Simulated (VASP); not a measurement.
# Sm (Im-3m) in VASP: a series of runs

Runs on Sm. Level: PBE. Tasks: single point, electric field gradients.

Program: VASP 6.6.1. These are calculated values, not measurements. Logs are shortened: lines on timing, memory, paths and dates and some standing lists are left out, and cuts for length are marked.

## (1) The cell of the first run

The structure is cubic, space group Im-3m (No. 229). The conventional cell has a = 4.286 Å, b = 4.286 Å, c = 4.286 Å, α = 90.00°, β = 90.00°, γ = 90.00°. Sm (site symmetry m-3m) has 14 Sm at 3.71 to 4.29 Å within 4.9 Å.

This isn't the form of Sm at room conditions, which is rhombohedral.

## (2) Single point, PBE, collinear spin, ferromagnetic start

POSCAR

```
Sm
1.0
   -2.1431599213      2.1431599213      2.1431599213
    2.1431599213     -2.1431599213      2.1431599213
    2.1431599213      2.1431599213     -2.1431599213
Sm
1
Direct
    0.0000000000      0.0000000000      0.0000000000
```

INCAR.step1

```
SYSTEM = Sm
ALGO = Normal
EDIFF = 1E-6
ENCUT = 520
GGA = PE
ISIF = 2
ISMEAR = -1
ISPIN = 2
LASPH = .True.
LCHARG = .True.
LMAXMIX = 6
LREAL = .False.
LWAVE = .False.
MAGMOM = 5
NBANDS = 18
NELM = 150
PREC = Accurate
SIGMA = 0.05
```

KPOINTS.step1

```
k-points
0
Gamma
  15 15 15
  0 0 0
```

INCAR.step2

```
SYSTEM = Sm
ALGO = Normal
EDIFF = 1E-6
ENCUT = 520
GGA = PE
ICHARG = 11
ISIF = 2
ISMEAR = -5
ISPIN = 2
LASPH = .True.
LCHARG = .False.
LMAXMIX = 6
LORBIT = 11
LREAL = .False.
LWAVE = .False.
MAGMOM = 5
NEDOS = 1001
NELM = 150
PREC = Accurate
SIGMA = 0.05
```

KPOINTS.step2

```
k-points
0
Gamma
  23 23 23
  0 0 0
```

Potentials or basis: VASP PAW PBE potentials, release 64 (Sm).

Started as:

```sh
cat potpaw_PBE.64/Sm/POTCAR > POTCAR
cp INCAR.step1 INCAR
cp KPOINTS.step1 KPOINTS
mpirun -np 1 vasp_std > vasp.out
cp INCAR.step2 INCAR
cp KPOINTS.step2 KPOINTS
mpirun -np 1 vasp_std > vasp.out
```

OUTCAR:

```text
SYSTEM = Sm
   EDIFF = 1E-6
   ENCUT = 520
   GGA = PE
   ICHARG = 11
   ISIF = 2
   ISMEAR = -5
   ISPIN = 2
   LASPH = .True.
   LORBIT = 11
   LREAL = .False.
   NELM = 150
   PREC = Accurate

 ion  position               nearest neighbor table
   1  0.000  0.000  0.000-

  LATTYP: Found a body centered cubic cell.
 ALAT       =     4.2863198426

  Lattice vectors:

 A1 = (  -2.1431599213,   2.1431599213,   2.1431599213)
 A2 = (   2.1431599213,  -2.1431599213,   2.1431599213)
 A3 = (   2.1431599213,   2.1431599213,  -2.1431599213)

Analysis of symmetry for initial positions (statically):
=====================================================================
 Subroutine PRICEL returns:
 Original cell was already a primitive cell.

 Routine SETGRP: Setting up the symmetry group for a
 body centered cubic supercell.

 Subroutine GETGRP returns: Found 48 space group operations
 (whereof 48 operations were pure point group operations)
 out of a pool of 48 trial point group operations.

The static configuration has the point symmetry O_h .

Analysis of symmetry for dynamics (positions and initial velocities):
=====================================================================
 Subroutine PRICEL returns:
 Original cell was already a primitive cell.

 Routine SETGRP: Setting up the symmetry group for a
 body centered cubic supercell.

 Subroutine GETGRP returns: Found 48 space group operations
 (whereof 48 operations were pure point group operations)
 out of a pool of 48 trial point group operations.

The dynamic configuration has the point symmetry O_h .

Analysis of structural, dynamic, and magnetic symmetry:
=====================================================================
 Subroutine PRICEL returns:
 Original cell was already a primitive cell.

 Routine SETGRP: Setting up the symmetry group for a
 body centered cubic supercell.

 Subroutine GETGRP returns: Found 48 space group operations
 (whereof 48 operations were pure point group operations)
 out of a pool of 48 trial point group operations.

The overall configuration has the point symmetry O_h .

 Subroutine INISYM returns: Found 48 space group operations
 (whereof 48 operations are pure point group operations),
 and found     1 'primitive' translations

----------------------------------------------------------------------------------------

                                     Primitive cell

  volume of cell :      39.3753

  direct lattice vectors                    reciprocal lattice vectors
    -2.143159921  2.143159921  2.143159921     0.000000000  0.233300369  0.233300369
     2.143159921 -2.143159921  2.143159921     0.233300369  0.000000000  0.233300369
     2.143159921  2.143159921 -2.143159921     0.233300369  0.233300369  0.000000000

  length of vectors
     3.712061872  3.712061872  3.712061872     0.329936546  0.329936546  0.329936546

  position of ions in fractional coordinates (direct lattice)
     0.000000000  0.000000000  0.000000000

  ion indices of the primitive-cell ions
   primitive index   ion index
                 1           1

----------------------------------------------------------------------------------------

 KPOINTS: k-points

Automatic generation of k-mesh.
 Grid dimensions read from file:
 generate k-points for:   23   23   23

 Generating k-lattice:

  Cartesian coordinates                     Fractional coordinates (reciprocal lattice)
     0.000000000  0.010143494  0.010143494     0.043478261  0.000000000  0.000000000
     0.010143494  0.000000000  0.010143494     0.000000000  0.043478261  0.000000000
     0.010143494  0.010143494  0.000000000     0.000000000  0.000000000  0.043478261

  Length of vectors
     0.014345067  0.014345067  0.014345067

  Shift w.r.t. Gamma in fractional coordinates (k-lattice)
     0.000000000  0.000000000  0.000000000

 TETIRR: Found  14515 inequivalent tetrahedra from    73002

 Subroutine IBZKPT returns following result:
 ===========================================

 Found    364 irreducible k-points:

 Following reciprocal coordinates:
            Coordinates               Weight
  0.000000  0.000000  0.000000      1.000000
  0.043478  0.000000  0.000000     12.000000
  0.086957  0.000000  0.000000     12.000000
  0.130435  0.000000  0.000000     12.000000
  0.173913  0.000000  0.000000     12.000000
  0.217391  0.000000  0.000000     12.000000
[... 16 lines left out ...]
  0.478261  0.043478  0.000000     24.000000
  0.086957  0.086957  0.000000     24.000000
 [... further k-points ...]
   k-points           NKPTS =    364   k-points in BZ     NKDIM =    364   number of bands    NBANDS=     15
   number of dos      NEDOS =   1001   number of ions     NIONS =      1
   total plane-waves  NPLWV =  21952
   dimension x,y,z NGX =    28 NGY =   28 NGZ =   28
   dimension x,y,z NGXF=    56 NGYF=   56 NGZF=   56
   ions per type =               1
   NGX,Y,Z   is equivalent  to a cutoff of  12.54, 12.54, 12.54 a.u.
   NGXF,Y,Z  is equivalent  to a cutoff of  25.08, 25.08, 25.08 a.u.
 SYSTEM =  Sm
   PREC   = accura    normal or accurate (medium, high low for compatibility)
   ISTART =      0    job   : 0-new  1-cont  2-samecut
   ICHARG =     11    charge: 1-file 2-atom 10-const
   ISPIN  =      2    spin polarized calculation?
   LNONCOLLINEAR =      F non collinear calculations
   LSORBIT =      F    spin-orbit coupling
   LASPH  =      T    aspherical Exc in radial PAW
   ENCUT  =  520.0 eV  38.22 Ry    6.18 a.u.   6.90  6.90  6.90*2*pi/ulx,y,z
   NELM   =    150;   NELMIN=  2; NELMDL=  0     # of ELM steps
   EDIFF  = 0.1E-05   stopping-criterion for ELM
   LREAL  =      F    real-space projection
   EDIFFG = 0.1E-04   stopping-criterion for IOM
   NSW    =      0    number of steps for IOM
   IBRION =     -1    ionic relax: 0-MD 1-quasi-New 2-CG
   NFREE  =      0    steps in history (QN), initial steepest desc. (CG)
   ISIF   =      2    stress and relaxation
   ISYM   =      2    0-nonsym 1-usesym 2-fastsym
   POTIM  = 0.5000    time-step for ionic-motion
   TEBEG  =    0.0;   TEEND  =   0.0 temperature during run
   PSTRESS=    0.0 pullay stress
   NELECT =      16.0000    total number of electrons
   NUPDOWN=      -1.0000    fix difference up-down
   EMIN   =  10.00;   EMAX   =-10.00  energy-range for DOS
   EFERMI =   0.00;   METHOD = LEGACY
   ISMEAR =    -5;   SIGMA  =   0.05  broadening in eV -4-tet -1-fermi 0-gaus
   EFERMI_NEDOS =   21; number of points for ismear=-14 and -15
   IALGO  =     38    algorithm
   IMIX   =      4    mixing-type and parameters
     AMIX     =   0.40;   BMIX     =  1.00
     AMIX_MAG =   1.60;   BMIX_MAG =  1.00
  volume/ion in A,a.u.               =      39.38       265.72
  Fermi-wavevector in a.u.,A,eV,Ry     =   1.212570  2.291426 20.005009  1.470327
  Thomas-Fermi vector in A             =   2.348050
   LORBIT       =     11    0 simple, 1 ext, 2 COOP (PROOUT), +10 PAW based schemes
   GGA     = PE    functional components
   LHFCALC =     F    Hartree Fock is set to
   AEXX    =    0.0000 exact exchange contribution
   IVDW    =     0    specifies the selected vdW correction
   LEPSILON=     F    determine dielectric tensor
   LRPA    =     F    only Hartree local field effects (RPA)
 spin polarized calculation
 Fermi weights with tetrahedron method with Bloechl corrections
  energy-cutoff  :      520.00
  volume of cell :       39.38
 maximum number of plane-waves:      1088

 number of electron      16.0000002 magnetization       6.4503134

 Free energy of the ion-electron system (eV)
  ---------------------------------------------------
  ext. energy  EPLUGINS =         0.00000000
  ---------------------------------------------------
  free energy    TOTEN  =        -9.27761146 eV

  energy without entropy =       -9.27761146  energy(sigma->0) =       -9.27761146

 E-fermi :   2.4367     XC(G=0):  -9.1370

 val. band max:        2.4453139663   @ k =  -0.3043  -0.4783   0.0435
 cond. band min:       2.4365781898   @ k =  -0.4348  -0.4348   0.3043
 fundamental gap:     -0.0087357765
 Fermi energy:         2.4367368237

 spin component 1

 k-point     1 :       0.0000    0.0000    0.0000
  band No.  band energies     occupation
      1     -37.6689      1.00000
      2     -16.9911      1.00000
      3     -16.9911      1.00000
      4     -16.9911      1.00000
      5      -1.9140      1.00000
      6       2.1528      1.00000
      7       2.2267      1.00000
      8       2.2267      1.00000
      9       2.2267      1.00000
     10       2.2554      1.00000
     11       2.2554      1.00000
     12       2.2554      1.00000
     13       4.2168      0.00000
     14       4.2168      0.00000
     15       4.2168      0.00000

 k-point     2 :       0.0435    0.0000    0.0000
  band No.  band energies     occupation
      1     -37.6678      1.00000
      2     -17.0035      1.00000
      3     -16.9949      1.00000
      4     -16.9912      1.00000
      5      -1.8653      1.00000
      6       2.1465      1.00000
      7       2.2232      1.00000
      8       2.2249      1.00000
      9       2.2253      1.00000
     10       2.2533      1.00000
     11       2.2564      1.00000
     12       2.2565      1.00000
     13       4.1833      0.00000
     14       4.2083      0.00000
     15       4.2724      0.00000
[... 365 lines left out ...]
      3     -17.1937      1.00000
      4     -17.0003      1.00000
      5       0.6359      1.00000
      6       1.9663      1.00000
      7       2.0716      1.00000
      8       2.0896      1.00000
      9       2.2198      1.00000
     10       2.3890      1.00000
     11       2.4051      1.00000
     12       2.4623     -0.00638
     13       2.7181      0.00000
     14       3.6326      0.00000
     15       6.0319      0.00000

 k-point    24 :       0.0870    0.0870    0.0000
  band No.  band energies     occupation
      1     -37.6570      1.00000
      2     -17.1280      1.00000
      3     -17.0224      1.00000
      4     -17.0030      1.00000
      5      -1.3566      1.00000
      6       2.0900      1.00000
      7       2.1951      1.00000
      8       2.2058      1.00000
      9       2.2058      1.00000
     10       2.2330      1.00000
     11       2.2673      1.00000
     12       2.2784      1.00000
     13       3.9123      0.00000
     14       3.9699      0.00000
     15       4.8757      0.00000

 [... further k-points ...]

 spin component 2

 k-point     1 :       0.0000    0.0000    0.0000
  band No.  band energies     occupation
      1     -34.9847      1.00000
      2     -14.9392      1.00000
      3     -14.9392      1.00000
      4     -14.9392      1.00000
      5      -0.8900      1.00000
      6       5.2674      0.00000
      7       5.2674      0.00000
      8       5.2674      0.00000
      9       5.7340      0.00000
     10       5.7340      0.00000
     11       5.7340      0.00000
     12       6.5208      0.00000
     13       6.5208      0.00000
     14       6.5209      0.00000
     15       6.6108      0.00000

 k-point     2 :       0.0435    0.0000    0.0000
  band No.  band energies     occupation
      1     -34.9834      1.00000
      2     -14.9540      1.00000
      3     -14.9436      1.00000
      4     -14.9393      1.00000
      5      -0.8394      1.00000
      6       5.2011      0.00000
      7       5.2186      0.00000
      8       5.3050      0.00000
      9       5.7302      0.00000
     10       5.7545      0.00000
     11       5.7732      0.00000
     12       6.5143      0.00000
     13       6.5188      0.00000
     14       6.5238      0.00000
     15       6.6196      0.00000
[... 365 lines left out ...]
      3     -15.1745      1.00000
      4     -14.9511      1.00000
      5       1.6248      1.00000
      6       3.7020      0.00000
      7       4.5228      0.00000
      8       5.7652      0.00000
      9       6.1488      0.00000
     10       6.2164      0.00000
     11       6.3029      0.00000
     12       6.3418      0.00000
     13       6.4045      0.00000
     14       6.5524      0.00000
     15       7.2245      0.00000

 k-point    24 :       0.0870    0.0870    0.0000
  band No.  band energies     occupation
      1     -34.9701      1.00000
      2     -15.1015      1.00000
      3     -14.9758      1.00000
      4     -14.9533      1.00000
      5      -0.3126      1.00000
      6       4.7544      0.00000
      7       4.7682      0.00000
      8       5.6700      0.00000
      9       5.6767      0.00000
     10       5.9376      0.00000
     11       5.9450      0.00000
     12       6.4562      0.00000
     13       6.5068      0.00000
     14       6.5298      0.00000
     15       6.7827      0.00000

 [... further k-points ...]

------------------------ aborting loop because EDIFF is reached ----------------------------------------

  FORCE on cell =-STRESS in cart. coord.  units (eV):
  Direction    XX          YY          ZZ          XY          YZ          ZX
  --------------------------------------------------------------------------------------
  -------------------------------------------------------------------------------------
  Total        0.0155569      0.0155569      0.0155569     -0.0000000     -0.0000000      0.0000000
  in kB        0.6330098      0.6330098      0.6330098     -0.0000000     -0.0000000      0.0000000
  external PRESSURE =       0.6330098 kB  Pullay stress =       0.0000000 kB

 VOLUME and BASIS-vectors are now :
 -----------------------------------------------------------------------------
  energy-cutoff  :      520.00
  volume of cell :       39.38
      direct lattice vectors                 reciprocal lattice vectors
    -2.143159921  2.143159921  2.143159921     0.000000000  0.233300369  0.233300369
     2.143159921 -2.143159921  2.143159921     0.233300369  0.000000000  0.233300369
     2.143159921  2.143159921 -2.143159921     0.233300369  0.233300369  0.000000000

 POSITION                                       TOTAL-FORCE (eV/Angst)
 -----------------------------------------------------------------------------------
      0.00000      0.00000      0.00000         0.000000     -0.000000      0.000000
 -----------------------------------------------------------------------------------
    total drift:                               -0.000000     -0.000000     -0.000000

  FREE ENERGIE OF THE ION-ELECTRON SYSTEM (eV)
  ---------------------------------------------------
  free  energy   TOTEN  =        -9.2776114574 eV

  energy  without entropy=       -9.2776114574  energy(sigma->0) =       -9.27761146

 total charge

# of ion       s       p       d       f       tot
--------------------------------------------------
    1        2.075   5.626   0.360   5.560  13.622

 magnetization (x)

# of ion       s       p       d       f       tot
--------------------------------------------------
    1       -0.008  -0.067   0.193   5.557   5.675
```

Run time: 5.3 min. Hardware: 1 thread of Intel Xeon Platinum 8559C (Emerald Rapids), shared host; peak memory 0.53 GiB.

Results:

```
Net moment                                            : 6.45 μB per cell
Site moments                                          : Sm +5.67 μB
Valence electrons inside the program's atomic spheres : Sm 13.62
```

Levels at points of the mesh, in eV from the Fermi level:
Spin up:
```csv
k point,band 10,band 11,band 12,band 13,band 14,band 15
"(0.00, 0.00, 0.00)",-0.18,-0.18,-0.18,1.78,1.78,1.78
```
Spin down:
```csv
k point,band 3,band 4,band 5,band 6,band 7,band 8
"(0.00, 0.00, 0.00)",-17.38,-17.38,-3.33,2.83,2.83,2.83
```

Caveat: the magnetic or orbital state may not be the lowest; spin-orbit coupling is left out, which moves the levels of the heavy elements; semilocal functionals describe open f shells poorly, which spoils levels, moments and volumes. The state reached can hang on the start; a lower one may exist.

[end of part 1 of 2]
